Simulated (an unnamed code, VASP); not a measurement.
## Pd: VASP beside the unnamed code

INCAR

```
SYSTEM = Pd
  PREC = Accurate
  ENCUT = 600
  EDIFF = 1E-7
  ISMEAR = -1
  SIGMA = 0.05
  LREAL = .False.
  LASPH = .True.
  NELM = 100
  ALGO = Normal
  ISIF = 3
  LWAVE = .False.
  LCHARG = .False.
  GGA = VW
  IBRION = 2
  NSW = 80
  EDIFFG = -0.005
```

Contents of KPOINTS:

```
Automatic mesh
0
Gamma
  12 12 12
  0 0 0
```

File POSCAR:

```
Pd
1.0
    0.0000000000      2.0393277152      2.0393277152
    2.0393277152      0.0000000000      2.0393277152
    2.0393277152      2.0393277152      0.0000000000
Pd
1
Direct
    0.0000000000      0.0000000000      0.0000000000
```

The input input.yaml:

```yaml
crystal:
  lattice:
    - [0.0, 2.0393277152, 2.0393277152]
    - [2.0393277152, 0.0, 2.0393277152]
    - [2.0393277152, 2.0393277152, 0.0]
  atoms:
    - { symbol: Pd, position: [0.0, 0.0, 0.0] }
kpoints:
  mp_grid: { grid: [12, 12, 12] }
scf:
  occupations: { method: fermi_dirac, width: 0.05 }
hamiltonian:
  xc: { exchange: slater, correlation: vwn5 }
  pseudopotentials: { kind: all_electron, lapw: { basis_error: 0.002 } }
output:
  forces: true
  stress: true
relax:
  f_tol: 0.005
  max_steps: 60
  cell: {}
```

Change from the starting cell: volume scaled by 1.15.

Alike in both runs: task relaxation of cell and atoms; functional SVWN5; k mesh 12 × 12 × 12; occupations fermi-dirac, width 0.05 eV; no spin polarisation.

|  | VASP | unnamed code |
| --- | --- | --- |
| version | VASP 6.6.1 | unnamed code |
| potentials or method | VASP PAW PBE potentials, release 64 (Pd), cutoff 600 eV | all-electron LAPW, scalar-relativistic |

VASP gave:

```
relaxed volume (Å³/atom)                                     : 14.10
relaxed cell length with the largest relative difference (Å) : 2.711
```

Q: Which values does the unnamed code return?

A: Relaxed volume (Å³/atom): 14.12; relaxed cell length with the largest relative difference (Å): 2.713.

VASP's potentials were made for PBE, not for SVWN5. The unnamed code ran all-electron here, and VASP with PAW potentials.

Noted on VASP's run: the volume moved by over 15 %.

Time and hardware:

|  | VASP | unnamed code |
| --- | --- | --- |
| wall time | not given | 13 s |
| run on | 1 core | 1 thread |
| processor | Intel Xeon 6975P-C (Granite Rapids) | Arm Neoverse V2 |
| launch command | `mpirun -np 1 vasp_std > vasp.out` | `dft run input.yaml --threads 1 --pin off --max-ram 2560MiB --backend cpu --events-out ev --progress --plain --runs-dir out` |

Each run was timed once on a shared host, so it is rough. The unnamed code's time covers its whole relaxation, of 5 steps. The unnamed code was a development build.
